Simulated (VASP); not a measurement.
# NaI (Fm-3m) in VASP: a series of runs

Runs on NaI. Level: LDA. Tasks: elastic constants.

All numbers are computed with VASP 6.6.1; they aren't measurements. Logs are shortened: lines on timing, memory, paths and dates and some standing lists are left out, and cuts for length are marked.

**1. The cell of the first run**

It takes space group Fm-3m (No. 225, cubic). The conventional cell has a = 5.929 Å, b = 5.929 Å, c = 5.929 Å, α = 90.00°, β = 90.00°, γ = 90.00°. Within 3.9 Å of Na (site symmetry m-3m) lie 6 I at 2.96 Å. I (site symmetry m-3m) has 6 Na at 2.96 Å within 3.9 Å.

**2. Elastic constants, LDA**

Input file INCAR:

```
SYSTEM = NaI
PREC     = Accurate       ! precision mode
ENCUT    = 600            ! plane-wave cutoff, eV
EDIFF    = 1E-8           ! SCF threshold, eV
ISMEAR   = 0              ! smearing method
SIGMA    = 0.01           ! smearing width, eV
LREAL    = .FALSE.        ! projectors in reciprocal space
LASPH    = .TRUE.         ! aspherical terms in the spheres
NELM     = 60             ! most SCF steps
ALGO     = Normal         ! electronic algorithm
ISIF     = 3              ! what is computed and relaxed
LWAVE    = .FALSE.        ! write WAVECAR
LCHARG   = .FALSE.        ! write CHGCAR
GGA      = CA             ! functional
IBRION   = 6              ! ionic algorithm
NFREE    = 2            
POTIM    = 0.015          ! step
NSW      = 1              ! ionic steps
```

Input file KPOINTS:

```
regular mesh
0
G
  6 6 6
  0 0 0
```

Input file POSCAR:

```
NaI
1.0
    0.0000000000      2.9646795172      2.9646795172
    2.9646795172      0.0000000000      2.9646795172
    2.9646795172      2.9646795172      0.0000000000
Na I
1 1
Direct
    0.0000000000      0.0000000000      0.0000000000
    0.5000000000      0.5000000000      0.5000000000
```

Potentials or basis: VASP PAW LDA potentials, release 64 (Na_pv, I).

Started as:

```
> cat potpaw_LDA.64/Na_pv/POTCAR potpaw_LDA.64/I/POTCAR > POTCAR
> mpirun -np 1 vasp_std > vasp.out
```

OUTCAR:

```text
SYSTEM = NaI
   PREC = Accurate
   ENCUT = 600
   EDIFF = 1E-8
   ISMEAR = 0
   LREAL = .FALSE.
   LASPH = .TRUE.
   NELM = 60
   ISIF = 3
   GGA = CA
   IBRION = 6
   NFREE = 2
   POTIM = 0.015
   NSW = 1

 ion  position               nearest neighbor table
   1  0.000  0.000  0.000-   2 2.96   2 2.96   2 2.96   2 2.96   2 2.96   2 2.96
   2  0.500  0.500  0.500-   1 2.96   1 2.96   1 2.96   1 2.96   1 2.96   1 2.96

  LATTYP: Found a face centered cubic cell.
 ALAT       =     5.9293590344

  Lattice vectors:

 A1 = (   0.0000000000,   2.9646795172,   2.9646795172)
 A2 = (   2.9646795172,   0.0000000000,   2.9646795172)
 A3 = (   2.9646795172,   2.9646795172,   0.0000000000)

Analysis of symmetry for initial positions (statically):
=====================================================================
 Subroutine PRICEL returns:
 Original cell was already a primitive cell.

 Routine SETGRP: Setting up the symmetry group for a
 face centered cubic supercell.

 Subroutine GETGRP returns: Found 48 space group operations
 (whereof 48 operations were pure point group operations)
 out of a pool of 48 trial point group operations.

The static configuration has the point symmetry O_h .

Analysis of symmetry for dynamics (positions and initial velocities):
=====================================================================
 Subroutine PRICEL returns:
 Original cell was already a primitive cell.

 Routine SETGRP: Setting up the symmetry group for a
 face centered cubic supercell.

 Subroutine GETGRP returns: Found 48 space group operations
 (whereof 48 operations were pure point group operations)
 out of a pool of 48 trial point group operations.

The dynamic configuration has the point symmetry O_h .

[... 661 lines left out ...]
  band No.  band energies     occupation
      1     -19.5061      2.00000
      2     -19.5036      2.00000
      3     -19.4958      2.00000
      4      -8.3452      2.00000
      5       0.3257      2.00000
      6       0.4841      2.00000
      7       1.9681      2.00000
      8       8.1983      0.00000
      9      10.5921      0.00000
     10      11.5709      0.00000
     11      12.0364      0.00000

 [... further k-points ...]

------------------------ aborting loop because EDIFF is reached ----------------------------------------

  FORCE on cell =-STRESS in cart. coord.  units (eV):
  Direction    XX          YY          ZZ          XY          YZ          ZX
  --------------------------------------------------------------------------------------
  -------------------------------------------------------------------------------------
  Total        1.6552667      1.6514051      1.6514051      0.0000000     -0.0000000     -0.0000000
  in kB       50.8879916     50.7692747     50.7692747      0.0000000     -0.0000000     -0.0000000
  external PRESSURE =      50.8088470 kB  Pullay stress =       0.0000000 kB
[... 17 lines left out ...]
  FREE ENERGIE OF THE ION-ELECTRON SYSTEM (eV)
  ---------------------------------------------------
  free  energy   TOTEN  =        -5.8900264168 eV

  energy  without entropy=       -5.8900264168  energy(sigma->0) =       -5.89002642

 INTERNAL STRAIN TENSORS FROM STRAINED CELLS
 ============================================

 INTERNAL STRAIN TENSOR FOR ION    1 for displacements in x,y,z  (eV/Angst):
          X           Y           Z          XY          YZ          ZX
  --------------------------------------------------------------------------------
  x     0.00000    -0.00000    -0.00000     0.00000     0.00000    -0.00000
  y    -0.00000     0.00000    -0.00000     0.00000     0.00000    -0.00000
  z     0.00000     0.00000    -0.00000    -0.00000    -0.00000     0.00000

 INTERNAL STRAIN TENSORS FROM DISPLACED ATOMS
 ============================================

 INTERNAL STRAIN TENSOR FOR ION    1 for displacements in x,y,z  (eV/Angst):
          X           Y           Z          XY          YZ          ZX
  --------------------------------------------------------------------------------
  x     0.00000     0.00000     0.00000     0.00000     0.00000     0.00000
  y     0.00000     0.00000     0.00000     0.00000     0.00000     0.00000
  z     0.00000     0.00000     0.00000     0.00000     0.00000     0.00000

 INTERNAL STRAIN TENSOR FOR ION    2 for displacements in x,y,z  (eV/Angst):
          X           Y           Z          XY          YZ          ZX
  --------------------------------------------------------------------------------
  x     0.00000     0.00000     0.00000     0.00000     0.00000     0.00000
  y     0.00000     0.00000     0.00000     0.00000     0.00000     0.00000
  z     0.00000     0.00000     0.00000     0.00000     0.00000     0.00000

 Eigenvectors and eigenvalues of the dynamical matrix
 ----------------------------------------------------

   1 f  =    5.664017 THz    35.588068 2PiTHz  188.931268 cm-1    23.424481 meV
             X         Y         Z           dx          dy          dz
      0.000000  0.000000  0.000000     0.920030   -0.000000    0.000000
      2.964680  2.964680  2.964680    -0.391849    0.000000    0.000000
[... 21 lines left out ...]
   6 f/i=    0.001340 THz     0.008421 2PiTHz    0.044705 cm-1     0.005543 meV
             X         Y         Z           dx          dy          dz
      0.000000  0.000000  0.000000    -0.013716    0.285233    0.268328
      2.964680  2.964680  2.964680    -0.032205    0.669703    0.630012

--------------------------------------------------------------------------------------------------------

 ELASTIC MODULI CONTR FROM IONIC RELAXATION (kBar)
 Direction    XX          YY          ZZ          XY          YZ          ZX
 --------------------------------------------------------------------------------
 XX           0.0000      0.0000      0.0000      0.0000      0.0000      0.0000
 YY           0.0000      0.0000      0.0000      0.0000      0.0000      0.0000
 ZZ           0.0000      0.0000      0.0000      0.0000      0.0000      0.0000
 XY           0.0000      0.0000      0.0000      0.0000      0.0000      0.0000
 YZ           0.0000      0.0000      0.0000      0.0000      0.0000      0.0000
 ZX           0.0000      0.0000      0.0000      0.0000      0.0000      0.0000
 --------------------------------------------------------------------------------

 TOTAL ELASTIC MODULI (kBar)
 Direction    XX          YY          ZZ          XY          YZ          ZX
 --------------------------------------------------------------------------------
 XX         903.0911    118.7468    118.7468     -0.0000     -0.0000      0.0000
 YY         118.7468    903.0911    118.7468     -0.0000     -0.0000      0.0000
 ZZ         118.7468    118.7468    903.0911     -0.0000     -0.0000      0.0000
 XY          -0.0000     -0.0000     -0.0000     89.3614      0.0000     -0.0000
 YZ          -0.0000     -0.0000     -0.0000      0.0000     89.3614      0.0000
 ZX           0.0000      0.0000      0.0000     -0.0000      0.0000     89.3614
 --------------------------------------------------------------------------------
```

OSZICAR:

```text
N       E                     dE             d eps       ncg     rms          rms(c)
DAV:   1     0.863713235084E+02    0.86371E+02   -0.75270E+03   352   0.131E+03
DAV:   2     0.476220468117E+00   -0.85895E+02   -0.82111E+02   366   0.285E+02
DAV:   3    -0.577377129837E+01   -0.62500E+01   -0.61987E+01   427   0.727E+01
[... 191 lines left out ...]
DAV:   4    -0.589002542102E+01    0.17143E-04   -0.57510E-05   699   0.538E-02    0.833E-03
DAV:   5    -0.589002659376E+01   -0.11727E-05   -0.10973E-05   726   0.193E-02    0.700E-03
DAV:   6    -0.589002644237E+01    0.15140E-06   -0.43031E-07   773   0.496E-03    0.486E-03
DAV:   7    -0.589002641462E+01    0.27747E-07   -0.20700E-07   729   0.279E-03    0.206E-03
DAV:   8    -0.589002641681E+01   -0.21846E-08   -0.23241E-08   663   0.988E-04
  17 F= -.58900264E+01 E0= -.58900264E+01  d E =-.392293E-16
```

Run time: 6.8 min. Hardware: 1 thread of AMD EPYC 7R43 (Zen 3), shared host; peak memory 0.19 GiB.

Results:

```
Elastic constants C11, C12, C44                         : 95, 17, 9 GPa
Voigt bulk modulus                                      : 43 GPa
Highest phonon frequency at Γ, LO-TO splitting left out : 189 cm⁻¹
```

Phonon frequencies in cm⁻¹ (negative: imaginary):
| q point | frequencies |
| --- | --- |
| (0.000, 0.000, 0.000) | 0 0 0 189 189 189 |

Elastic tensor in Voigt notation (GPa, in the Cartesian axes of the cell as first typed):
```
95 17 17  0  0  0
17 95 17  0  0  0
17 17 95  0  0  0
 0  0  0  9  0  0
 0  0  0  0  9  0
 0  0  0  0  0  9
```

Clamped-ion elastic tensor (GPa):
```
95 17 17  0  0  0
17 95 17  0  0  0
17 17 95  0  0  0
 0  0  0  9  0  0
 0  0  0  0  9  0
 0  0  0  0  0  9
```

Pressure term: the cell is under a pressure of 5.1 GPa, the mean of the first three numbers on the first "in kB" line of OUTCAR. That line isn't among those quoted here. With IBRION = 6, VASP's tables follow a convention in which the nine constants of the upper-left block (C11, C12, …, C33) lack the cell's pressure, while stability, moduli and sound speeds follow from the slopes of stress against strain, which include it. So 5.1 GPa was added to those nine, and the others, such as C44, are unchanged. That makes C11 95 GPa in place of 90, and the Voigt bulk modulus 43 GPa in place of 38. The table in the OUTCAR excerpt is as VASP printed it.

Caveat: the cell is under stress, which shifts elastic constants; spin-orbit coupling is left out, which moves the levels of the heavy elements.

**3. Elastic constants, LDA**

This run uses another cell than the first one, of 30.70 Å³/atom, 1.178 times its volume.

Input file INCAR:

```
SYSTEM = NaI
ALGO     = Normal         ! electronic algorithm
EDIFF    = 1E-8           ! SCF threshold, eV
ENCUT    = 600            ! plane-wave cutoff, eV
IBRION   = 6              ! ionic algorithm
ISIF     = 3              ! what is computed and relaxed
ISMEAR   = 0              ! smearing method
LASPH    = .TRUE.         ! aspherical terms in the spheres
LCHARG   = .FALSE.        ! write CHGCAR
LREAL    = .FALSE.        ! projectors in reciprocal space
LWAVE    = .FALSE.        ! write WAVECAR
NELM     = 80             ! most SCF steps
NFREE    = 2            
NSW      = 1              ! ionic steps
POTIM    = 0.015          ! step
PREC     = Accurate       ! precision mode
SIGMA    = 0.01           ! smearing width, eV
```

Input file KPOINTS:

```
k-points
0
G
  6 6 6
  0 0 0
```

Input file POSCAR:

```
NaI
1.0
    0.0000000000      3.1310897312      3.1310897312
    3.1310897312      0.0000000000      3.1310897312
    3.1310897312      3.1310897312      0.0000000000
Na I
1 1
Direct
    0.0000000000      0.0000000000      0.0000000000
    0.5000000000      0.5000000000      0.5000000000
```

Potentials or basis: VASP PAW LDA potentials, release 64 (Na_pv, I).

Started as:

```
> cat potpaw_LDA.64/Na_pv/POTCAR potpaw_LDA.64/I/POTCAR > POTCAR
> mpirun -np 1 vasp_std > vasp.out
```

It took 7.6 min on 1 thread of AMD EPYC 7R43 (Zen 3), shared host; peak memory 0.18 GiB.

It converged, with:

| Property | Result |
| --- | --- |
| Elastic constants C11, C12, C44 | 45, 9, 8 GPa |
| Voigt bulk modulus | 21 GPa |
| Highest phonon frequency at Γ, LO-TO splitting left out | 131 cm⁻¹ |

Phonon frequencies in cm⁻¹ (negative: imaginary):
| q point | frequencies |
| --- | --- |
| (0.000, 0.000, 0.000) | 0 0 0 131 131 131 |

Elastic tensor in Voigt notation (GPa, in the Cartesian axes of the cell as first typed):
```
45  9  9  0  0  0
 9 45  9  0  0  0
 9  9 45  0  0  0
 0  0  0  8  0  0
 0  0  0  0  8  0
 0  0  0  0  0  8
```

Clamped-ion elastic tensor (GPa):
```
45  9  9  0  0  0
 9 45  9  0  0  0
 9  9 45  0  0  0
 0  0  0  8  0  0
 0  0  0  0  8  0
 0  0  0  0  0  8
```

Caveat: spin-orbit coupling is left out, which moves the levels of the heavy elements.
